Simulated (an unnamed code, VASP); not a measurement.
Two plane-wave programs on MgSe

```
CELL_PARAMETERS angstrom
4.19800 0.00000 0.00000
-2.09900 3.63557 0.00000
0.00000 0.00000 30.84885
ATOMIC_POSITIONS crystal
Mg 0.00000 0.00000 0.00000
Mg 0.33333 0.66667 0.11111
Mg 0.66667 0.33333 0.22222
Mg 0.00000 0.00000 0.33333
Mg 0.33333 0.66667 0.44444
Mg 0.66667 0.33333 0.55556
Mg 0.00000 0.00000 0.66667
Mg 0.33333 0.66667 0.77778
Mg 0.66667 0.33333 0.88889
Se 0.00000 0.00000 0.08333
Se 0.33333 0.66667 0.19444
Se 0.66667 0.33333 0.30556
Se 0.00000 0.00000 0.41667
Se 0.33333 0.66667 0.52778
Se 0.66667 0.33333 0.63889
Se 0.00000 0.00000 0.75000
Se 0.33333 0.66667 0.86111
Se 0.66667 0.33333 0.97222
```

Alike in both runs: task single point; functional PBEsol; k mesh 12 × 12 × 2; occupations gaussian, width 0.03 eV; no spin polarisation.

```csv
,VASP,unnamed code
version,VASP 6.6.1,unnamed code
potentials or method,"VASP PAW PBE potentials, release 64 (Mg, Se), cutoff 520 eV","scalar-relativistic, plane waves, PAW"
valence electrons in the cell,72,234
```

```csv
,VASP,unnamed code,unnamed code less VASP
gap on the k mesh at the Fermi level (eV),2.52,2.52,-0.002
least direct gap on the mesh (eV),2.52,2.52,-0.002
```

VASP's potentials were made for PBE, not for PBEsol, and the unnamed code warns of the same on its side. The functional is the same, so the differences come from potentials, cutoffs and numerics. VASP's potentials hold 72 valence electrons a cell and the unnamed code's 234, so a difference there can come from the potentials and not from the codes.

Cost of the runs:

- unnamed code: 57 s of wall time on 4 threads of an Intel Xeon Platinum 8488C (Sapphire Rapids), started by `dft run input.yaml --threads 4 --pin off --max-ram 10240MiB --backend cpu --events-out ev --progress --plain --runs-dir out`.

Each time is that of a single run on a host shared with other jobs, which can slow it. A run may also have computed things that aren't shown. The unnamed code was a development build.
